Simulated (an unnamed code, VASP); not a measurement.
## BeTe: VASP beside the unnamed code

```
CELL_PARAMETERS angstrom
0.07868 2.82245 2.82245
2.82245 0.07868 2.82245
2.82245 2.82245 0.07868
ATOMIC_POSITIONS crystal
Be 0.00168 0.00168 0.00168
Te 0.24832 0.24832 0.24832
```

Change from the starting cell: epitaxial_111 strain -3.0%.

Alike in both runs: task single point; functional HSE06; k mesh 6 × 6 × 6; no spin polarisation.

```csv
,VASP,unnamed code
version,VASP 6.6.1,unnamed code
potentials or method,"VASP PAW PBE potentials, release 64 (Be, Te)","plane waves, PAW"
plane-wave cutoff (eV),520,420
occupations,"gaussian, width 0.01 eV",fixed
valence electrons in the cell,8,18
```

```tsv
	VASP	unnamed code	unnamed code less VASP
gap on the k mesh at the Fermi level (eV)	2.36	2.38	+0.023
pressure (GPa)	2.2	2.4	+0.12
traceless stress, the component that is largest in VASP (GPa)	-1.62	-1.62	-0.004
```

VASP's potentials hold 8 valence electrons a cell and the unnamed code's 18, so a difference there can come from the potentials and not from the codes. The unnamed code's warnings: stress exchange threshold loose, stress scf threshold loose.

Spin-orbit coupling is off throughout.

Time and hardware:

|  | VASP | unnamed code |
| --- | --- | --- |
| wall time | not given | 30 s |
| run on | 1 core | 2 threads |
| processor | Intel Xeon Platinum 8488C (Sapphire Rapids) | AMD EPYC 7R13 (Zen 3) |
| GPUs | none | 1 NVIDIA H100 GPU |
| launch command | `mpirun -np 1 vasp_std > vasp.out` | not recorded |

Each time is that of a single run on a shared host, so it is rough. A run may also have computed things that aren't shown. The unnamed code was a development build.
